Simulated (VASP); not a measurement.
Write the native input for VASP 6.6.1 that does the following.

| Quantity | Value |
| --- | --- |
| Task | relaxation of the atoms |
| Functional | PBEsol |
| Potentials or basis | VASP PAW PBE potentials, release 64 (Cd, Se) |
| Cutoff | 450 eV |
| k mesh | 9 × 9 × 4 |
| Occupations | gaussian, width 0.02 eV |
| Spin | no spin polarisation |
| Dipole correction | no |
| Further INCAR settings | ALGO = Normal; EDIFF = 1e-07; IBRION = 2; EDIFFG = -0.002; NSW = 60 |

The structure of CdSe lies in POSCAR:

```
CdSe
1.0
    4.3152033593      0.0000000000      0.0000000000
   -2.1576016797      3.7370757317      0.0000000000
    0.0000000000      0.0000000000      6.9511811796
Cd Se
2 2
Direct
    0.3333333333      0.6666666667     -0.0012551758
    0.6666666667      0.3333333333      0.4987448242
    0.3333333333      0.6666666667      0.3772551758
    0.6666666667      0.3333333333      0.8772551758
```

This cell differs from its parent crystal: strained cell.

One way to write it, as run:

INCAR

```
SYSTEM = CdSe
PREC = Accurate ; ENCUT = 450
EDIFF = 1E-7 ; ISMEAR = 0
SIGMA = 0.02 ; LREAL = .False.
LASPH = .True. ; NELM = 120
ALGO = Normal ; ISIF = 2
LWAVE = .False. ; LCHARG = .False.
GGA = PS ; IBRION = 2
NSW = 60 ; EDIFFG = -0.002
GGA_COMPAT = .False. ; NELMIN = 4
```

KPOINTS

```
Automatic mesh
0
Gamma
  9 9 4
  0 0 0
```

Potentials or basis: VASP PAW PBE potentials, release 64 (Cd, Se).

Command:

```sh
$ cat potpaw_PBE.64/Cd/POTCAR potpaw_PBE.64/Se/POTCAR > POTCAR
$ mpirun -np 1 vasp_std > vasp.out
```

It gave:

The energy gained by relaxing is 0.0 meV/atom and the ionic steps are 3. The pressure after relaxing is 0.4 GPa. The band gap on the k mesh is 0.57 eV.

Caveat: the cell differs from its parent crystal (strained cell); semilocal functionals underestimate gaps, and a narrow one can read as zero; the PAW data sets were made with another functional, which shifts forces and pressure a little.

Run time: 3 min on 1 thread of Intel Xeon 8259CL, on a shared host, peak memory 0.24 GiB.
